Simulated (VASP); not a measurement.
# CeO: single point with PBEsol

Crystal: CeO.

```
Ce O
1.0
     0.00000    2.48314    2.48314
     2.48314    0.00000    2.48314
     2.48314    2.48314    0.00000
Ce O
1 1
Direct
  0.98483 0.97972 0.02213
  0.49583 0.50469 0.50630
```

```
Program                : VASP 6.6.1
Task                   : single point
Functional             : PBEsol
Potentials or basis    : VASP PAW PBE potentials, release 64 (Ce, O)
Cutoff                 : 520 eV
k mesh                 : 7 × 7 × 7
Occupations            : fermi-dirac, width 0.05 eV
Spin                   : collinear spin, ferromagnetic start
Starting moments       : [1.0, 0.0] μB
Dipole correction      : no
Further INCAR settings : ALGO = Normal; EDIFF = 1e-07; NBANDS = 20
```

| Quantity | Value |
| --- | --- |
| Pressure | -4.4 GPa |
| Largest force | 0.618 eV/Å |
| Band gap on the k mesh | zero (filled and empty bands overlap) |
| Net moment | 0.00 μB per cell |
| Valence electrons inside the program's atomic spheres | Ce 9.80; O 4.96 |

Forces in eV/Å, atoms in the order of the input:
```
Ce   0.150 -0.080  0.595
O   -0.150  0.080 -0.595
```

Stress tensor (GPa, compression positive):
```
-4.55  0.00 -0.02
 0.00 -4.58  0.01
-0.02  0.01 -4.04
```

Levels at points of the mesh, in eV from the Fermi level:
Spin up:
```tsv
k point	band 6	band 7	band 8	band 9	band 10	band 11	band 12	band 13
(0.00, 0.00, 0.00)	-4.84	-4.83	-4.82	-0.23	0.80	0.81	0.82	0.82
```
Spin down:
```csv
k point,band 5,band 6,band 7,band 8,band 9,band 10,band 11,band 12,band 13,band 14
"(0.00, 0.00, 0.00)",-16.74,-4.84,-4.83,-4.82,-0.23,0.80,0.81,0.82,0.82,0.83
```

Wall time 2.7 min on 1 thread of AMD EPYC 9R45 96-Core Processor (Zen 5), on a shared host, peak memory 0.29 GiB.

Caveat: the magnetic or orbital state may not be the lowest; the cell stands under tension; the PAW data sets were made with another functional, which shifts forces and pressure a little; spin-orbit coupling is left out, which moves the levels of the heavy elements; semilocal functionals describe open f shells poorly, which spoils levels, moments and volumes. The state reached can hang on the start; a lower one may exist.
